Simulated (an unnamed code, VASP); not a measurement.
**BeCd3S4 in VASP and in the unnamed code**

INCAR

```
PREC = Accurate
ENCUT = 520
EDIFF = 1E-6
ISMEAR = 0
SIGMA = 0.01
LREAL = False
LASPH = True
NELM = 150
ALGO = Normal
ISIF = 2
LWAVE = False
LCHARG = False
MAGMOM = 0 0 0 0 0 0 0 0 0 0 0 0 0 0 0 0 0 0 0 0 0 0 0 0
LORBIT = 11
LSORBIT = True
GGA_COMPAT = False
LORBMOM = True
GGA = PE
NBANDS = 80
```

KPOINTS

```
regular mesh
0
Gamma
  4 4 4
```

POSCAR

```
BeCd3S4
1.0
    5.6160230936      0.0000000000      0.0000000000
    0.0000000000      5.6160230936      0.0000000000
    0.0000000000      0.0000000000      5.6160230936
Be S Cd
1 4 3
Direct
    0.0000000000      0.0000000000      0.0000000000
    0.2216284537      0.2216284537      0.2216284537
    0.7783715463      0.7783715463      0.2216284537
    0.7783715463      0.2216284537      0.7783715463
    0.2216284537      0.7783715463      0.7783715463
    0.5000000000      0.5000000000      0.0000000000
    0.5000000000      0.0000000000      0.5000000000
    0.0000000000      0.5000000000      0.5000000000
```

Input for the unnamed code:

```yaml
crystal:
  lattice:
    - [5.6160230936, 0.0, 0.0]
    - [0.0, 5.6160230936, 0.0]
    - [0.0, 0.0, 5.6160230936]
  atoms:
    - { symbol: Be, position: [0.0, 0.0, 0.0] }
    - { symbol: S, position: [0.2216284537, 0.2216284537, 0.2216284537] }
    - { symbol: Cd, position: [0.5, 0.5, 0.0] }
    - { symbol: S, position: [0.7783715463, 0.7783715463, 0.2216284537] }
    - { symbol: Cd, position: [0.5, 0.0, 0.5] }
    - { symbol: S, position: [0.7783715463, 0.2216284537, 0.7783715463] }
    - { symbol: Cd, position: [0.0, 0.5, 0.5] }
    - { symbol: S, position: [0.2216284537, 0.7783715463, 0.7783715463] }
kpoints:
  mp_grid: { grid: [4, 4, 4] }
  band_path:
    path:
      - [0.0, 0.0, 0.0]
      - [0.0, 0.5, 0.0]
      - [0.5, 0.5, 0.0]
      - [0.5, 0.5, 0.5]
      - [0.0, 0.5, 0.5]
    npoints: 1
hamiltonian:
  xc: pbe
scf:
  occupations: { method: fixed }
  n_extra_bands: 12
magnetization:
  noncollinear: true
  spin_orbit: true
output:
  forces: true
  stress: true
  eigenvalues: true
  write_density: true
  write_potential: true
  elf: true
  volumetric_format: npy
```

Alike in both runs: task single point; functional PBE; k mesh 4 × 4 × 4; non-collinear spin, spin-orbit coupling.

|  | VASP | unnamed code |
| --- | --- | --- |
| version | VASP 6.6.1 | unnamed code |
| potentials or method | VASP PAW PBE potentials, release 64 (Be, S, Cd) | plane waves, PAW |
| plane-wave cutoff (eV) | 520 | 420 |
| occupations | gaussian, width 0.01 eV | fixed |
| valence electrons in the cell | 62 | 86 |

|  | VASP | unnamed code | unnamed code less VASP |
| --- | --- | --- | --- |
| pressure (GPa) | 1.5 | 1.2 | -0.31 |
| rms of the force components (eV/Å) | 0.058 | 0.042 | -0.0158 |

VASP's potentials hold 62 valence electrons a cell and the unnamed code's 86, so a difference there can come from the potentials and not from the codes.

Run times:

- unnamed code: 6.9 s of wall time on 1 NVIDIA H100 GPU, with 2 threads of an AMD EPYC 7R13 (Zen 3).

Each time is that of a single run on a host shared with other jobs, which can slow it. A time includes anything else that the run computed. The unnamed code was a development build. These times show the scale of the cost.
